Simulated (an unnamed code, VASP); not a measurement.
## WSe2: VASP beside the unnamed code

```xyz
3
Lattice="3.2677 0.0000 0.0000 -1.6338 2.8299 0.0000 0.0000 0.0000 24.7600" Properties=species:S:1:pos:R:3 pbc="T T T"
Se    1.6338    0.9433    7.5432
Se    1.6338    0.9433   10.8953
W     0.0000    1.8866    9.2188
```

Alike in both runs: task single point; functional r2SCAN; dispersion rVV10; k mesh 12 × 12 × 1; occupations gaussian, width 0.04 eV; no spin polarisation.

```csv
,VASP,unnamed code
version,VASP 6.6.1,unnamed code
potentials or method,"VASP PAW PBE potentials, release 64 (Se, W_sv)","scalar-relativistic, plane waves, PAW"
plane-wave cutoff (eV),440,500
valence electrons in the cell,26,46
```

VASP gave:

```
gap on the k mesh at the Fermi level (eV) : 1.83
least direct gap on the mesh (eV)         : 1.83
rms of the force components (eV/Å)        : 0.039
```

**Question.** Estimate the unnamed code's values.

**Answer.** gap on the k mesh at the Fermi level (eV): 1.83; least direct gap on the mesh (eV): 1.84; rms of the force components (eV/Å): 0.006.

VASP's potentials were made for PBE, not for r2SCAN. VASP's potentials hold 26 valence electrons a cell and the unnamed code's 46, so a difference there can come from the potentials and not from the codes. The unnamed code's warnings: xc potential rough in thin density.

Spin-orbit coupling is off throughout.

Time and hardware:

- unnamed code: 17 s of wall time on 2 threads of an Intel Xeon 6975P-C (Granite Rapids), started by `dft run input.yaml --threads 2 --pin off --max-ram 5120MiB --backend cpu --events-out ev --progress --plain --runs-dir out`.

Each time is that of a single run on a host shared with other jobs, which can slow it. A run may also have computed things that aren't shown. The unnamed code was a development build.
